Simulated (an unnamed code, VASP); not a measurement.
Nb3C2: VASP beside the unnamed code

```
Nb C
1.0
     4.99634    0.00000    0.00000
    -2.49817    4.32696    0.00000
     0.00000    0.00000    4.08213
Nb C
3 2
Direct
  0.50000 0.00000 0.01330
  0.00000 0.50000 0.01330
  0.50000 0.50000 0.01330
  0.00000 0.00000 0.84994
  0.00000 0.00000 0.17667
```

Alike in both runs: functional PBE; k mesh 6 × 6 × 4; occupations gaussian, width 0.1 eV; no spin polarisation.

The unnamed code relaxed the structure, and its values are those at the end. VASP's run is a single point on that final structure, the one shown.

```csv
,VASP,unnamed code
version,VASP 6.6.1,unnamed code
potentials or method,"VASP PAW PBE potentials, release 64 (Nb_sv, C_h)","scalar-relativistic, plane waves, PAW"
plane-wave cutoff (eV),1300,420
valence electrons in the cell,47,47
```

VASP gave:

```
gap on the k mesh at the Fermi level (eV) : none
pressure (GPa)                            : -0.1
rms of the force components (eV/Å)        : 0.003
```

Question: Which values does the unnamed code return?

Answer: gap on the k mesh at the Fermi level (eV): none; pressure (GPa): 0.0; rms of the force components (eV/Å): 0.000.

A gap of «none» marks a metal or a gap that the smearing closes.

The k mesh is coarse, so the values compare programs but aren't converged.

Cost of the runs:

|  | VASP | unnamed code |
| --- | --- | --- |
| wall time | not given | 69 s |
| run on | 1 core | 1 thread |
| processor | Intel Xeon Platinum 8488C (Sapphire Rapids) | Intel Xeon Platinum 8488C (Sapphire Rapids) |
| launch command | `mpirun -np 1 vasp_std > vasp.out` | `dft run input.yaml --threads 1 --pin off --max-ram 2560MiB --backend cpu --events-out ev --progress --plain --runs-dir out` |

Each run was timed once on a shared host, so it is rough. The unnamed code's time covers its whole relaxation, of 16 steps. The unnamed code was a development build. These times show the scale of the cost.
